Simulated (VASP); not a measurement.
Write the native input for VASP 6.6.1 that does the following.

| Property | Result |
| --- | --- |
| Task | single point |
| Functional | PBE |
| Potentials or basis | VASP PAW PBE potentials, release 64 (Al, Si, Ca_sv, Zn) |
| Cutoff | 520 eV |
| k mesh | 2 × 2 × 2, shifted |
| Occupations | gaussian, width 0.1 eV |
| Spin | no spin polarisation |
| Dipole correction | no |
| Further INCAR settings | LREAL = Auto; ALGO = Normal; EDIFF = 1e-07; NBANDS = 50; ISYM = 0 |

The structure of CaAl5ZnSi9 lies in POSCAR:

```
CaAl5ZnSi9
1.0
   -4.0820363506      4.1145734869     -4.0018626970
    4.2131889251      4.2851301662      4.0412668020
    3.9940853836     -4.1539775918     -3.9533158349
Al Si Ca Zn
5 9 1 1
Direct
    0.2773753017      1.0572709115      0.6458468132
   -0.0447208626      0.2542393118      0.7413895762
    0.2370864754      0.3745698720      0.5500963984
    0.7605908369      0.9823908882      0.2503072969
    0.4709698899      0.4320396506      0.0848422995
    0.4006393277     -0.1416284517      0.3716525116
    0.6539046739      0.4265338289      0.7393593900
    1.0428947120      0.6540469829      0.5707812077
    0.6859029315      0.3144345039      0.3889174369
    0.7485721346      0.8117257162      0.5244454436
    0.1611520589      0.4617702180      0.2156692299
    0.8964799423      0.6650241508      0.1817090387
    0.7237295588      0.2332091915     -0.0151617478
    0.2973208580      0.6661527139     -0.0643553968
    0.1202359005      0.9986996096      0.0473965576
    0.5690633643      0.8052538751      0.7820644339
```

These files were run (other wordings do the same):

INCAR

```
SYSTEM = CaAl5ZnSi9
PREC = Accurate ; ENCUT = 520
EDIFF = 1E-7 ; ISMEAR = 0
SIGMA = 0.1 ; LREAL = Auto
LASPH = .TRUE. ; NELM = 80
ALGO = Normal ; ISIF = 2
LWAVE = .FALSE. ; LCHARG = .TRUE.
GGA = PE ; LELF = .TRUE.
LVHAR = .TRUE. ; NBANDS = 50
ISYM = 0
```

KPOINTS

```
Automatic mesh
0
Gamma
  2 2 2
  0.5 0.5 0.5
```

Potentials or basis: VASP PAW PBE potentials, release 64 (Al, Si, Ca_sv, Zn).

Launch:

```sh
$ cat potpaw_PBE.64/Al/POTCAR potpaw_PBE.64/Si/POTCAR potpaw_PBE.64/Ca_sv/POTCAR potpaw_PBE.64/Zn/POTCAR > POTCAR
$ mpirun -np 1 vasp_std > vasp.out
```

Results of the run:

The pressure is 0.0 GPa, the largest force is 0.038 eV/Å and the band gap on the k mesh is zero (an odd number of electrons rules out a gap without spin polarisation).

Caveat: the k points lie up to 0.54 Å⁻¹ apart, too coarse for converged energies and pressures of a metal; an odd number of electrons without spin polarisation forces a metal; a magnetic or distorted state may lie lower.

Run time: 2.6 min on 1 thread of Oxide Virtual Turin-like Processor (shared host), peak memory 0.37 GiB.
